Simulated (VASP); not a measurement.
# Cr (Im-3m) in VASP: a series of runs

The runs below take Cr through single point, with PBE.

Program: VASP 6.6.1. These are calculated values, not measurements. Logs are shortened: lines on timing, memory, paths and dates and some standing lists are left out, and cuts for length are marked.

### Step 1. The cell of the first run

The structure is cubic, space group Im-3m (No. 229). Conventional cell: a = 2.969 Å, b = 2.969 Å, c = 2.969 Å, α = 90.00°, β = 90.00°, γ = 90.00°. Within 3.4 Å of Cr (site symmetry m-3m) lie 14 Cr at 2.57 to 2.97 Å.

### Step 2. Single point, PBE

Input file INCAR:

```
SYSTEM = Cr
PREC = Accurate
ENCUT = 520
EDIFF = 1E-6
ISMEAR = -1
SIGMA = 0.05
LREAL = .False.
LASPH = .True.
NELM = 100
ALGO = Normal
ISIF = 2
LWAVE = .False.
LCHARG = .True.
GGA = PE
LELF = .True.
LVHAR = .True.
NBANDS = 19
```

Input file KPOINTS:

```
Automatic mesh
0
Gamma
  11 11 11
  0 0 0
```

Input file POSCAR:

```
Cr
1.0
    2.9688993551      0.0000000000      0.0000000000
    0.0000000000      2.9688993551      0.0000000000
    0.0000000000      0.0000000000      2.9688993551
Cr
2
Direct
    0.0000000000      0.0000000000      0.0000000000
    0.5000000000      0.5000000000      0.5000000000
```

Potentials or basis: VASP PAW PBE potentials, release 64 (Cr_pv).

Command:

```console
cat potpaw_PBE.64/Cr_pv/POTCAR > POTCAR
mpirun -np 1 vasp_std > vasp.out
```

OUTCAR:

```text
SYSTEM = Cr
   PREC = Accurate
   ENCUT = 520
   EDIFF = 1E-6
   ISMEAR = -1
   LREAL = .False.
   LASPH = .True.
   NELM = 100
   ISIF = 2
   GGA = PE

 ion  position               nearest neighbor table
   1  0.000  0.000  0.000-   2 2.57   2 2.57   2 2.57   2 2.57   2 2.57   2 2.57   2 2.57   2 2.57

   2  0.500  0.500  0.500-   1 2.57   1 2.57   1 2.57   1 2.57   1 2.57   1 2.57   1 2.57   1 2.57

  LATTYP: Found a simple cubic cell.
 ALAT       =     2.9688993551

  Lattice vectors:

 A1 = (   2.9688993551,   0.0000000000,   0.0000000000)
 A2 = (   0.0000000000,   2.9688993551,   0.0000000000)
 A3 = (   0.0000000000,   0.0000000000,   2.9688993551)

Analysis of symmetry for initial positions (statically):
=====================================================================
 Subroutine PRICEL returns following result:

  LATTYP: Found a body centered cubic cell.
 ALAT       =     2.9688993551

  Lattice vectors:

 A1 = (   1.4844496776,   1.4844496776,  -1.4844496775)
 A2 = (  -1.4844496776,   1.4844496775,   1.4844496775)
 A3 = (   1.4844496776,  -1.4844496775,   1.4844496776)

   2 primitive cells build up your supercell.

 Routine SETGRP: Setting up the symmetry group for a
 simple cubic supercell.

 Subroutine GETGRP returns: Found 48 space group operations
 (whereof 48 operations were pure point group operations)
 out of a pool of 48 trial point group operations.

The static configuration has the point symmetry O_h .

Analysis of symmetry for dynamics (positions and initial velocities):
=====================================================================
 Subroutine PRICEL returns following result:

  LATTYP: Found a body centered cubic cell.
 ALAT       =     2.9688993551

  Lattice vectors:

 A1 = (   1.4844496776,   1.4844496776,  -1.4844496775)
 A2 = (  -1.4844496776,   1.4844496775,   1.4844496775)
 A3 = (   1.4844496776,  -1.4844496775,   1.4844496776)

   2 primitive cells build up your supercell.

 Routine SETGRP: Setting up the symmetry group for a
 simple cubic supercell.

 Subroutine GETGRP returns: Found 48 space group operations
 (whereof 48 operations were pure point group operations)
 out of a pool of 48 trial point group operations.

The dynamic configuration has the point symmetry O_h .

 Subroutine INISYM returns: Found 48 space group operations
 (whereof 48 operations are pure point group operations),
 and found     2 'primitive' translations

----------------------------------------------------------------------------------------

                                     Primitive cell

  volume of cell :      13.0845

  direct lattice vectors                    reciprocal lattice vectors
     1.484449678  1.484449678 -1.484449678     0.336825160  0.336825160  0.000000000
    -1.484449678  1.484449678  1.484449678    -0.000000000  0.336825160  0.336825160
     1.484449678 -1.484449678  1.484449678     0.336825160  0.000000000  0.336825160

  length of vectors
     2.571142263  2.571142263  2.571142263     0.476342709  0.476342709  0.476342709

  position of ions in fractional coordinates (direct lattice)
     0.000000000  0.000000000  0.000000000

  ion indices of the primitive-cell ions
   primitive index   ion index
                 1           1

----------------------------------------------------------------------------------------

 KPOINTS: Automatic mesh

Automatic generation of k-mesh.
 Grid dimensions read from file:
 generate k-points for:   11   11   11

 Generating k-lattice:

  Cartesian coordinates                     Fractional coordinates (reciprocal lattice)
     0.030620469  0.000000000  0.000000000     0.090909091  0.000000000  0.000000000
     0.000000000  0.030620469  0.000000000     0.000000000  0.090909091  0.000000000
     0.000000000  0.000000000  0.030620469     0.000000000  0.000000000  0.090909091

  Length of vectors
     0.030620469  0.030620469  0.030620469

  Shift w.r.t. Gamma in fractional coordinates (k-lattice)
     0.000000000  0.000000000  0.000000000

 Subroutine IBZKPT returns following result:
 ===========================================

 Found     56 irreducible k-points:

 Following reciprocal coordinates:
            Coordinates               Weight
  0.000000  0.000000  0.000000      1.000000
  0.090909  0.000000  0.000000      6.000000
  0.181818  0.000000  0.000000      6.000000
  0.272727  0.000000  0.000000      6.000000
  0.363636  0.000000  0.000000      6.000000
  0.454545  0.000000  0.000000      6.000000
[... 16 lines left out ...]
  0.181818  0.090909  0.090909     24.000000
  0.272727  0.090909  0.090909     24.000000
 [... further k-points ...]
   k-points           NKPTS =     56   k-points in BZ     NKDIM =     56   number of bands    NBANDS=     19
   number of dos      NEDOS =    301   number of ions     NIONS =      2
   total plane-waves  NPLWV =  13824
   dimension x,y,z NGX =    24 NGY =   24 NGZ =   24
   dimension x,y,z NGXF=    48 NGYF=   48 NGZF=   48
   ions per type =               2
   NGX,Y,Z   is equivalent  to a cutoff of  13.44, 13.44, 13.44 a.u.
   NGXF,Y,Z  is equivalent  to a cutoff of  26.88, 26.88, 26.88 a.u.
 SYSTEM =  Cr
   PREC   = accura    normal or accurate (medium, high low for compatibility)
   ISTART =      0    job   : 0-new  1-cont  2-samecut
   ICHARG =      2    charge: 1-file 2-atom 10-const
   ISPIN  =      1    spin polarized calculation?
   LNONCOLLINEAR =      F non collinear calculations
   LSORBIT =      F    spin-orbit coupling
   LASPH  =      T    aspherical Exc in radial PAW
   ENCUT  =  520.0 eV  38.22 Ry    6.18 a.u.   5.52  5.52  5.52*2*pi/ulx,y,z
   NELM   =    100;   NELMIN=  2; NELMDL= -5     # of ELM steps
   EDIFF  = 0.1E-05   stopping-criterion for ELM
   LREAL  =      F    real-space projection
   EDIFFG = 0.1E-04   stopping-criterion for IOM
   NSW    =      0    number of steps for IOM
   IBRION =     -1    ionic relax: 0-MD 1-quasi-New 2-CG
   NFREE  =      0    steps in history (QN), initial steepest desc. (CG)
   ISIF   =      2    stress and relaxation
   ISYM   =      2    0-nonsym 1-usesym 2-fastsym
   POTIM  = 0.5000    time-step for ionic-motion
   TEBEG  =    0.0;   TEEND  =   0.0 temperature during run
   PSTRESS=    0.0 pullay stress
   NELECT =      24.0000    total number of electrons
   NUPDOWN=      -1.0000    fix difference up-down
   EMIN   =  10.00;   EMAX   =-10.00  energy-range for DOS
   EFERMI =   0.00;   METHOD = LEGACY
   ISMEAR =    -1;   SIGMA  =   0.05  broadening in eV -4-tet -1-fermi 0-gaus
   EFERMI_NEDOS =   21; number of points for ismear=-14 and -15
   IALGO  =     38    algorithm
   IMIX   =      4    mixing-type and parameters
     AMIX     =   0.40;   BMIX     =  1.00
     AMIX_MAG =   1.60;   BMIX_MAG =  1.00
  volume/ion in A,a.u.               =      13.08        88.30
  Fermi-wavevector in a.u.,A,eV,Ry     =   1.590559  3.005721 34.421077  2.529878
  Thomas-Fermi vector in A             =   2.689235
   LORBIT       =      0    0 simple, 1 ext, 2 COOP (PROOUT), +10 PAW based schemes
   GGA     = PE    functional components
   LHFCALC =     F    Hartree Fock is set to
   AEXX    =    0.0000 exact exchange contribution
   IVDW    =     0    specifies the selected vdW correction
   LEPSILON=     F    determine dielectric tensor
   LRPA    =     F    only Hartree local field effects (RPA)
 non-spin polarized calculation
  energy-cutoff  :      520.00
  volume of cell :       26.17
 maximum number of plane-waves:       739
 NGX is ok and might be reduce to    24
   NGX = 11   NGY = 11   NGZ = 11

 number of electron      24.0000016 magnetization

 Free energy of the ion-electron system (eV)
  ---------------------------------------------------
  ext. energy  EPLUGINS =         0.00000000
  ---------------------------------------------------
  free energy    TOTEN  =       -18.76859161 eV

  energy without entropy =      -18.75458937  energy(sigma->0) =      -18.76159049

 E-fermi :   9.2846     XC(G=0): -12.9648

 val. band max:        9.2622167173   @ k =   0.1818   0.1818   0.0909
 cond. band min:       9.2961164268   @ k =   0.3636   0.0000   0.0000
 fundamental gap:      0.0338997095
 Fermi energy:         9.2846212930

 k-point     1 :       0.0000    0.0000    0.0000
  band No.  band energies     occupation
      1     -34.0106      2.00000
      2     -34.0106      2.00000
      3     -34.0106      2.00000
      4     -33.5819      2.00000
      5     -33.5819      2.00000
      6     -33.5819      2.00000
[... 11 lines left out ...]
     18      16.3416      0.00000
     19      16.3459      0.00000

 k-point     2 :       0.0909    0.0000    0.0000
  band No.  band energies     occupation
      1     -34.0103      2.00000
      2     -34.0014      2.00000
      3     -34.0014      2.00000
      4     -33.5993      2.00000
      5     -33.5900      2.00000
      6     -33.5900      2.00000
[... 11 lines left out ...]
     18      16.3406      0.00000
     19      16.3459      0.00000

 k-point     3 :       0.1818    0.0000    0.0000
  band No.  band energies     occupation
      1     -34.0076      2.00000
      2     -33.9747      2.00000
      3     -33.9747      2.00000
      4     -33.6481      2.00000
      5     -33.6139      2.00000
      6     -33.6139      2.00000
[... 11 lines left out ...]
     18      16.2109      0.00000
     19      16.3548      0.00000

 k-point     4 :       0.2727    0.0000    0.0000
  band No.  band energies     occupation
      1     -33.9974      2.00000
      2     -33.9328      2.00000
      3     -33.9328      2.00000
      4     -33.7184      2.00000
      5     -33.6519      2.00000
      6     -33.6519      2.00000
[... 407 lines left out ...]
     18      16.3400      0.00000
     19      16.3457      0.00000

 k-point    23 :       0.1818    0.0909    0.0909
  band No.  band energies     occupation
      1     -34.0359      2.00000
      2     -33.9882      2.00000
      3     -33.9038      2.00000
      4     -33.7238      2.00000
      5     -33.6152      2.00000
      6     -33.5941      2.00000
[... 11 lines left out ...]
     18      16.3322      0.00000
     19      16.3457      0.00000

 k-point    24 :       0.2727    0.0909    0.0909
  band No.  band energies     occupation
      1     -34.0433      2.00000
      2     -33.9450      2.00000
      3     -33.8547      2.00000
      4     -33.7996      2.00000
      5     -33.6546      2.00000
      6     -33.6149      2.00000
[... 11 lines left out ...]
     18      14.8296      0.00000
     19      16.3455      0.00000

 [... further k-points ...]
[... 5 lines left out ...]
  --------------------------------------------------------------------------------------
  -------------------------------------------------------------------------------------
  Total       -4.0799298     -4.0799298     -4.0799298     -0.0000000     -0.0000000      0.0000000
  in kB     -249.7910352   -249.7910352   -249.7910352     -0.0000000     -0.0000000      0.0000000
  external PRESSURE =    -249.7910352 kB  Pullay stress =       0.0000000 kB

 VOLUME and BASIS-vectors are now :
 -----------------------------------------------------------------------------
  energy-cutoff  :      520.00
  volume of cell :       26.17
      direct lattice vectors                 reciprocal lattice vectors
     2.968899355  0.000000000  0.000000000     0.336825160  0.000000000  0.000000000
     0.000000000  2.968899355  0.000000000     0.000000000  0.336825160  0.000000000
     0.000000000  0.000000000  2.968899355     0.000000000  0.000000000  0.336825160

 POSITION                                       TOTAL-FORCE (eV/Angst)
 -----------------------------------------------------------------------------------
      0.00000      0.00000      0.00000         0.000000      0.000000      0.000000
      1.48445      1.48445      1.48445        -0.000000     -0.000000     -0.000000
 -----------------------------------------------------------------------------------
    total drift:                                0.000000      0.000000     -0.000000

  FREE ENERGIE OF THE ION-ELECTRON SYSTEM (eV)
  ---------------------------------------------------
  free  energy   TOTEN  =       -18.7685916134 eV

  energy  without entropy=      -18.7545893662  energy(sigma->0) =      -18.76159049
```

It took 16 s on 1 thread of Intel Xeon Platinum 8259CL at 2.50GHz (Skylake/Cascade Lake), shared host; peak memory 0.15 GiB.

What came out:

```
Free energy            : -18.7686 eV
Pressure               : -25.0 GPa
Band gap on the k mesh : zero (bands 12 and 13 overlap by 0.80 eV)
```

Caveat: the cell stands under tension; the run has no spin polarisation.

[end of part 1 of 3]
